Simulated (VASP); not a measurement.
Write the native input for VASP 6.6.1 that does the following.

| Quantity | Value |
| --- | --- |
| Task | single point |
| Functional | revPBE |
| Dispersion | D3(BJ) |
| Potentials or basis | VASP PAW PBE potentials, release 64 (Mg, Se) |
| Cutoff | 600 eV |
| k mesh | 7 × 7 × 10 |
| Occupations | fermi-dirac, width 0.05 eV |
| Spin | no spin polarisation |
| Dipole correction | no |
| Further INCAR settings | ALGO = Normal; EDIFF = 1e-06; NBANDS = 11 |

The structure of MgSe lies in POSCAR:

```
MgSe
1.0
    3.7081938423     -0.0000000024      0.0000000000
   -1.8540969191      3.2113900708      0.0000000000
    0.0000000000      0.0000000000      3.4313937026
Mg Se
1 1
Direct
    0.0000000000      0.0000000000      0.0000000000
    0.6666666667      0.3333333333      0.5000000000
```

The input as run:

INCAR

```
PREC     = Accurate       # precision mode
ENCUT    = 600            # plane-wave cutoff, eV
EDIFF    = 1E-6           # SCF threshold, eV
ISMEAR   = -1             # smearing method
SIGMA    = 0.05           # smearing width, eV
LREAL    = False          # projectors in reciprocal space
LASPH    = True           # aspherical terms in the spheres
NELM     = 120            # most SCF steps
ALGO     = Normal         # electronic algorithm
ISIF     = 2              # what is computed and relaxed
LWAVE    = False          # write WAVECAR
LCHARG   = True           # write CHGCAR
GGA      = RE             # functional
IVDW     = 12             # dispersion correction
LELF     = True           # ELF
LVHAR    = True         
NBANDS   = 11             # bands
GGA_COMPAT= False
```

KPOINTS

```
Automatic mesh
0
Gamma
  7 7 10
```

Potentials or basis: VASP PAW PBE potentials, release 64 (Mg, Se).

Run with:

```console
$ cat potpaw_PBE.64/Mg/POTCAR potpaw_PBE.64/Se/POTCAR > POTCAR
$ mpirun -np 1 vasp_std > vasp.out
```

Results of the run:

```
Pressure                   : -0.2 GPa
Band gap on the k mesh     : 0.66 eV (least direct gap 1.66 eV)
Dispersion energy per atom : -0.708 eV
```

Caveat: the PAW data sets were made with another functional, which shifts forces and pressure a little; an odd mesh through Γ misses points on the zone boundary, where band edges can lie.

Run time: 38 s on 1 thread of Intel Xeon 8259CL (shared host), peak memory 0.19 GiB.
